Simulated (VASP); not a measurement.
## CaSe: single point with PBE

The system is CaSe.

```
Ca Se
1.0
     0.00000    3.02849    3.02849
     3.02849    0.00000    3.02849
     3.02849    3.02849    0.00000
Ca Se
1 1
Direct
  0.00000 0.00000 0.00000
  0.50000 0.50000 0.50000
```

* Program: VASP 6.6.1
* Task: single point
* Functional: PBE
* Potentials or basis: VASP PAW PBE potentials, release 64 (Ca_sv, Se)
* Cutoff: 500 eV
* k mesh: 4 × 4 × 4
* Occupations: fermi-dirac, width 0.1 eV
* Spin: no spin polarisation
* Dipole correction: no
* Further INCAR settings: ALGO = Normal; EDIFF = 1e-06; NBANDS = 15

```
Pressure               : -1.9 GPa
Band gap on the k mesh : 2.17 eV (least direct gap 2.97 eV)
```

Levels at points of the mesh, in eV from the valence-band top:
```csv
k point,band 6,band 7,band 8,band 9,band 10,band 11
"(0.00, 0.00, 0.00)",0.00,0.00,0.00,2.97,3.71,3.71
"(0.50, 0.00, 0.00)",-3.03,-1.06,-1.06,4.39,5.26,5.31
"(0.50, 0.50, 0.00)",-2.34,-0.87,-0.87,2.17,4.73,4.89
```

Wall time 7.1 s on 1 thread of Intel(R) Xeon(R) Platinum 8259CL CPU @ 2.50GHz (Skylake/Cascade Lake), with other jobs on the host, peak memory 0.17 GiB.

Caveat: the k points lie up to 0.45 Å⁻¹ apart. A k mesh can miss the band edges.
